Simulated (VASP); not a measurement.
## Be: single point with PBEsol

The system is Be.

```
Be
1.0
     0.00000    2.21399    2.21399
     2.21399    0.00000    2.21399
     2.21399    2.21399    0.00000
Be
2
Direct
  0.87500 0.87500 0.87500
  0.12500 0.12500 0.12500
```

This isn't the form of Be at room conditions, which is hcp.

```json
{"Program": "VASP 6.6.1", "Task": "single point", "Functional": "PBEsol", "Potentials or basis": "VASP PAW PBE potentials, release 64 (Be)", "Cutoff": "600 eV", "k mesh": "15 × 15 × 15", "Occupations": "methfessel-paxton, width 0.15 eV", "Spin": "no spin polarisation"}
```

```yaml
Pressure: 21.4 GPa
Band_gap_on_the_k_mesh: zero (bands 2 and 3 overlap by 7.82 eV)
```

Levels at points of the mesh, in eV from the Fermi level:
| k point | band 1 | band 2 | band 3 | band 4 | band 5 |
| --- | --- | --- | --- | --- | --- |
| (0.00, 0.00, 0.00) | -8.62 | 5.92 | 5.92 | 5.92 | 8.72 |

Run time: 14 s on 1 thread of Intel Xeon 8481C, with other jobs on the host, peak memory 0.16 GiB.

Caveat: the cell stands under pressure; the PAW data sets were made with another functional, which shifts forces and pressure a little.
